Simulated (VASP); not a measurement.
# CsPbCl3 (Pm-3m) in VASP: notebook, part 2 of 2

VASP 6.6.1. Earlier steps stand in the parts before.

## 6. Single point, PBE

This run uses another cell than the first one, of 42.69 Å³/atom.

INCAR

```
SYSTEM = CsPbCl3
  PREC = Accurate
  ENCUT = 520
  EDIFF = 1E-6
  ISMEAR = 0
  SIGMA = 0.01
  LREAL = .False.
  LASPH = .True.
  NELM = 60
  ALGO = Normal
  ISIF = 2
  LWAVE = .False.
  LCHARG = .False.
  GGA = PE
  NBANDS = 30
```

KPOINTS

```
regular mesh
0
Gamma
  4 4 4
  0 0 0
```

POSCAR

```
CsPbCl3
1.0
    5.9760679935      0.0000000000      0.0000000000
    0.0000000000      5.9760679935      0.0000000000
    0.0000000000      0.0000000000      5.9760679935
Cs Pb Cl
1 1 3
Direct
    0.0000000000      0.0000000000      0.0000000000
    0.5000000000      0.5000000000      0.5000000000
    0.5000000000      0.5000000000      0.0000000000
    0.0000000000      0.5000000000      0.5000000000
    0.5000000000      0.0000000000      0.5000000000
```

Potentials or basis: VASP PAW PBE potentials, release 64 (Cs_sv, Pb_d, Cl).

Run with:

```bash
$ cat potpaw_PBE.64/Cs_sv/POTCAR potpaw_PBE.64/Pb_d/POTCAR potpaw_PBE.64/Cl/POTCAR > POTCAR
$ mpirun -np 1 vasp_std > vasp.out
```

OUTCAR:

```text
SYSTEM = CsPbCl3
   PREC = Accurate
   ENCUT = 520
   EDIFF = 1E-6
   ISMEAR = 0
   LREAL = .False.
   LASPH = .True.
   NELM = 60
   ISIF = 2
   GGA = PE

 ion  position               nearest neighbor table
   1  0.000  0.000  0.000-
   2  0.500  0.500  0.500-   3 2.99   4 2.99   5 2.99   3 2.99   5 2.99   4 2.99
   3  0.500  0.500  0.000-   2 2.99   2 2.99
   4  0.000  0.500  0.500-   2 2.99   2 2.99
   5  0.500  0.000  0.500-   2 2.99   2 2.99

  LATTYP: Found a simple cubic cell.
 ALAT       =     5.9760679935

  Lattice vectors:

 A1 = (   5.9760679935,   0.0000000000,   0.0000000000)
 A2 = (   0.0000000000,   5.9760679935,   0.0000000000)
 A3 = (   0.0000000000,   0.0000000000,   5.9760679935)

Analysis of symmetry for initial positions (statically):
=====================================================================
 Subroutine PRICEL returns:
 Original cell was already a primitive cell.

 Routine SETGRP: Setting up the symmetry group for a
 simple cubic supercell.

 Subroutine GETGRP returns: Found 48 space group operations
 (whereof 48 operations were pure point group operations)
 out of a pool of 48 trial point group operations.

The static configuration has the point symmetry O_h .

Analysis of symmetry for dynamics (positions and initial velocities):
=====================================================================
 Subroutine PRICEL returns:
 Original cell was already a primitive cell.

 Routine SETGRP: Setting up the symmetry group for a
 simple cubic supercell.

 Subroutine GETGRP returns: Found 48 space group operations
 (whereof 48 operations were pure point group operations)
 out of a pool of 48 trial point group operations.

The dynamic configuration has the point symmetry O_h .

 Subroutine INISYM returns: Found 48 space group operations
 (whereof 48 operations are pure point group operations),
 and found     1 'primitive' translations

----------------------------------------------------------------------------------------

                                     Primitive cell

  volume of cell :     213.4256

  direct lattice vectors                    reciprocal lattice vectors
     5.976067994  0.000000000  0.000000000     0.167334107  0.000000000  0.000000000
     0.000000000  5.976067994  0.000000000     0.000000000  0.167334107  0.000000000
     0.000000000  0.000000000  5.976067994     0.000000000  0.000000000  0.167334107

  length of vectors
     5.976067994  5.976067994  5.976067994     0.167334107  0.167334107  0.167334107

  position of ions in fractional coordinates (direct lattice)
     0.000000000  0.000000000  0.000000000
     0.500000000  0.500000000  0.500000000
     0.500000000  0.500000000  0.000000000
     0.000000000  0.500000000  0.500000000
     0.500000000  0.000000000  0.500000000

  ion indices of the primitive-cell ions
   primitive index   ion index
                 1           1
                 2           2
                 3           3
                 4           4
                 5           5

----------------------------------------------------------------------------------------

 KPOINTS: regular mesh

[... 24 lines left out ...]
  0.000000  0.000000  0.000000      1.000000
  0.250000  0.000000  0.000000      6.000000
  0.500000  0.000000  0.000000      3.000000
  0.250000  0.250000  0.000000     12.000000
  0.500000  0.250000  0.000000     12.000000
  0.500000  0.500000  0.000000      3.000000
  0.250000  0.250000  0.250000      8.000000
  0.500000  0.250000  0.250000     12.000000
  0.500000  0.500000  0.250000      6.000000
  0.500000  0.500000  0.500000      1.000000
   k-points           NKPTS =     10   k-points in BZ     NKDIM =     10   number of bands    NBANDS=     30
   number of dos      NEDOS =    301   number of ions     NIONS =      5
   total plane-waves  NPLWV = 110592
   dimension x,y,z NGX =    48 NGY =   48 NGZ =   48
   dimension x,y,z NGXF=    96 NGYF=   96 NGZF=   96
   ions per type =               1   1   3
   NGX,Y,Z   is equivalent  to a cutoff of  13.35, 13.35, 13.35 a.u.
   NGXF,Y,Z  is equivalent  to a cutoff of  26.71, 26.71, 26.71 a.u.
 SYSTEM =  CsPbCl3
   PREC   = accura    normal or accurate (medium, high low for compatibility)
   ISTART =      0    job   : 0-new  1-cont  2-samecut
   ICHARG =      2    charge: 1-file 2-atom 10-const
   ISPIN  =      1    spin polarized calculation?
   LNONCOLLINEAR =      F non collinear calculations
   LSORBIT =      F    spin-orbit coupling
   LASPH  =      T    aspherical Exc in radial PAW
   ENCUT  =  520.0 eV  38.22 Ry    6.18 a.u.  11.11 11.11 11.11*2*pi/ulx,y,z
   NELM   =     60;   NELMIN=  2; NELMDL= -5     # of ELM steps
   EDIFF  = 0.1E-05   stopping-criterion for ELM
   LREAL  =      F    real-space projection
   EDIFFG = 0.1E-04   stopping-criterion for IOM
   NSW    =      0    number of steps for IOM
   IBRION =     -1    ionic relax: 0-MD 1-quasi-New 2-CG
   NFREE  =      0    steps in history (QN), initial steepest desc. (CG)
   ISIF   =      2    stress and relaxation
   ISYM   =      2    0-nonsym 1-usesym 2-fastsym
   POTIM  = 0.5000    time-step for ionic-motion
   TEBEG  =    0.0;   TEEND  =   0.0 temperature during run
   PSTRESS=    0.0 pullay stress
   NELECT =      44.0000    total number of electrons
   NUPDOWN=      -1.0000    fix difference up-down
   EMIN   =  10.00;   EMAX   =-10.00  energy-range for DOS
   EFERMI =   0.00;   METHOD = LEGACY
   ISMEAR =     0;   SIGMA  =   0.01  broadening in eV -4-tet -1-fermi 0-gaus
   EFERMI_NEDOS =   21; number of points for ismear=-14 and -15
   IALGO  =     38    algorithm
   IMIX   =      4    mixing-type and parameters
     AMIX     =   0.40;   BMIX     =  1.00
     AMIX_MAG =   1.60;   BMIX_MAG =  1.00
  volume/ion in A,a.u.               =      42.69       288.05
  Fermi-wavevector in a.u.,A,eV,Ry     =   0.967112  1.827577 12.725611  0.935306
  Thomas-Fermi vector in A             =   2.096971
   LORBIT       =      0    0 simple, 1 ext, 2 COOP (PROOUT), +10 PAW based schemes
   GGA     = PE    functional components
   LHFCALC =     F    Hartree Fock is set to
   AEXX    =    0.0000 exact exchange contribution
   IVDW    =     0    specifies the selected vdW correction
   LEPSILON=     F    determine dielectric tensor
   LRPA    =     F    only Hartree local field effects (RPA)
 non-spin polarized calculation
 Gauss-broadening in eV      SIGMA  =   0.01
  energy-cutoff  :      520.00
  volume of cell :      213.43
 maximum number of plane-waves:      5832
 NGX is ok and might be reduce to    48

 number of electron      43.9999992 magnetization

 Free energy of the ion-electron system (eV)
  ---------------------------------------------------
  ext. energy  EPLUGINS =         0.00000000
  ---------------------------------------------------
  free energy    TOTEN  =       -17.38114382 eV

  energy without entropy =      -17.38114382  energy(sigma->0) =      -17.38114382

 E-fermi :  -0.2332     XC(G=0):  -7.0308

 val. band max:       -0.3389147049   @ k =   0.5000   0.5000   0.5000
 cond. band min:       2.2165896031   @ k =   0.5000   0.5000   0.5000
 fundamental gap:      2.5555043080
 Fermi energy:        -0.2332213627

 k-point     1 :       0.0000    0.0000    0.0000
  band No.  band energies     occupation
      1     -20.9230      2.00000
      2     -16.5306      2.00000
      3     -16.5306      2.00000
      4     -16.4665      2.00000
      5     -16.4665      2.00000
      6     -16.4665      2.00000
[... 319 lines left out ...]
     29       6.0243      0.00000
     30       7.0645      0.00000

------------------------ aborting loop because EDIFF is reached ----------------------------------------

  FORCE on cell =-STRESS in cart. coord.  units (eV):
  Direction    XX          YY          ZZ          XY          YZ          ZX
  --------------------------------------------------------------------------------------
  -------------------------------------------------------------------------------------
  Total       -2.6971081     -2.6971081     -2.6971081     -0.0000000      0.0000000      0.0000000
  in kB      -20.2470778    -20.2470778    -20.2470778     -0.0000000      0.0000000      0.0000000
  external PRESSURE =     -20.2470778 kB  Pullay stress =       0.0000000 kB

 VOLUME and BASIS-vectors are now :
 -----------------------------------------------------------------------------
  energy-cutoff  :      520.00
  volume of cell :      213.43
      direct lattice vectors                 reciprocal lattice vectors
     5.976067994  0.000000000  0.000000000     0.167334107  0.000000000  0.000000000
     0.000000000  5.976067994  0.000000000     0.000000000  0.167334107  0.000000000
     0.000000000  0.000000000  5.976067994     0.000000000  0.000000000  0.167334107

 POSITION                                       TOTAL-FORCE (eV/Angst)
 -----------------------------------------------------------------------------------
      0.00000      0.00000      0.00000         0.000000      0.000000      0.000000
      2.98803      2.98803      2.98803         0.000000      0.000000      0.000000
      2.98803      2.98803      0.00000         0.000000      0.000000      0.000000
      0.00000      2.98803      2.98803         0.000000      0.000000      0.000000
      2.98803      0.00000      2.98803         0.000000      0.000000      0.000000
 -----------------------------------------------------------------------------------
    total drift:                                0.000000     -0.000000     -0.000000

  FREE ENERGIE OF THE ION-ELECTRON SYSTEM (eV)
  ---------------------------------------------------
  free  energy   TOTEN  =       -17.3811438240 eV

  energy  without entropy=      -17.3811438240  energy(sigma->0) =      -17.38114382
```

OSZICAR:

```text
N       E                     dE             d eps       ncg     rms          rms(c)
DAV:   1     0.405291515440E+03    0.40529E+03   -0.18547E+04   600   0.129E+03
DAV:   2     0.332389826084E+02   -0.37205E+03   -0.35757E+03   730   0.302E+02
DAV:   3    -0.166126212739E+02   -0.49852E+02   -0.49249E+02   744   0.119E+02
DAV:   4    -0.185921015987E+02   -0.19795E+01   -0.19711E+01   774   0.324E+01
DAV:   5    -0.186681326517E+02   -0.76031E-01   -0.75994E-01   750   0.489E+00    0.455E+00
DAV:   6    -0.174474488872E+02    0.12207E+01   -0.20060E+00   808   0.147E+01    0.299E+00
DAV:   7    -0.173702362591E+02    0.77213E-01   -0.75163E-01   844   0.405E+00    0.185E+00
DAV:   8    -0.173835421361E+02   -0.13306E-01   -0.98085E-02   740   0.216E+00    0.332E-01
DAV:   9    -0.173803558559E+02    0.31863E-02   -0.25532E-02   912   0.971E-01    0.172E-01
DAV:  10    -0.173809825032E+02   -0.62665E-03   -0.23753E-03   740   0.267E-01    0.677E-02
DAV:  11    -0.173811412042E+02   -0.15870E-03   -0.37242E-04   722   0.138E-01    0.914E-03
DAV:  12    -0.173811449404E+02   -0.37362E-05   -0.30802E-05   848   0.376E-02    0.650E-03
DAV:  13    -0.173811438600E+02    0.10804E-05   -0.32820E-06   700   0.115E-02    0.197E-03
DAV:  14    -0.173811438240E+02    0.36065E-07   -0.80582E-07   504   0.841E-03
   1 F= -.17381144E+02 E0= -.17381144E+02  d E =-.269060E-52
```

stdout:

```text
POSCAR found type information on POSCAR CsPbCl
 POSCAR found :  3 types and       5 ions
 scaLAPACK will be used
 LDA part: xc-table for (Slater+PW92), standard interpolation
 POSCAR, INCAR and KPOINTS ok, starting setup
 FFT: planning ... GRIDC
 FFT: planning ... GRID_SOFT
 FFT: planning ... GRID
 WAVECAR not read
 entering main loop
```

It took 60 s on 1 thread of Intel Xeon Platinum 8488C (Sapphire Rapids), shared host; peak memory 0.34 GiB.

Results:

```yaml
Free_energy: -17.3811 eV
Pressure: -2.0 GPa
Band_gap_on_the_k_mesh: 2.56 eV
```

Caveat: spin-orbit coupling is left out, which moves the levels of the heavy elements.

## 7. Overview

```tsv
cell	gap on the mesh (eV)	pressure (GPa)
a = 5.277 Å, 5 atoms	0.91	9.9
a = 5.445 Å, 5 atoms	1.50	5.0
a = 5.598 Å, 5 atoms	1.92	1.9
a = 5.740 Å, 5 atoms	2.22	0.0
a = 5.976 Å, 5 atoms	2.56	-2.0
```

Alike in all rows: task single point; level PBE; potentials or basis VASP PAW PBE potentials, release 64 (Cs_sv, Pb_d, Cl); no spin polarisation; k mesh 4 × 4 × 4; cutoff (eV) 520; smearing gaussian 0.01 eV.

Caveats: spin-orbit coupling is left out, which moves the levels of the heavy elements; the cell stands under pressure (at least some runs).

Absolute energies hang on the potentials; compare differences alone.
